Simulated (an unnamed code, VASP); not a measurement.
Two plane-wave programs on C

```
C
1.0
     1.18819   -1.70129    0.00000
     1.18819    1.70129    0.00000
     0.00000    0.00000    4.88435
C
3
Direct
  0.50000 0.50000 0.69058
  0.50000 0.50000 0.30942
  0.00000 0.00000 0.50000
```

Alike in both runs: task relaxation of cell and atoms; functional PBE; k mesh 8 × 8 × 4; occupations gaussian, width 0.1 eV; no spin polarisation.

|  | VASP | unnamed code |
| --- | --- | --- |
| version | VASP 6.6.1 | unnamed code |
| potentials or method | VASP PAW PBE potentials, release 64 (C_h), cutoff 910 eV | scalar-relativistic, plane waves, PAW |
| valence electrons in the cell | 12 | 12 |

```tsv
	VASP	unnamed code	unnamed code less VASP
gap on the k mesh at the Fermi level, each at its own relaxed structure (eV)	none	none	-
relaxed volume (Å³/atom)	9.17	9.99	+0.815
relaxed cell length with the largest relative difference (Å)	2.827	3.907	+1.0802
```

A gap of «none» marks a metal or a gap that the smearing closes. One of these differences is far larger than is usual between the two programs; its cause wasn't traced.

The k mesh is coarse, so the values compare programs but aren't converged. Noted on VASP's run: the cutoff is short for stress, so the pressure is rough; the volume moved by over 15 %.

Run times:

- unnamed code: 50 s of wall time on 1 thread of an Arm Neoverse V2, started by `dft run input.yaml --threads 1 --pin off --max-ram 2560MiB --backend cpu --events-out ev --progress --plain --runs-dir out`.

Each run was timed once on a shared host, so it is rough. The unnamed code's time covers its whole relaxation, of 49 steps. The unnamed code was a development build.
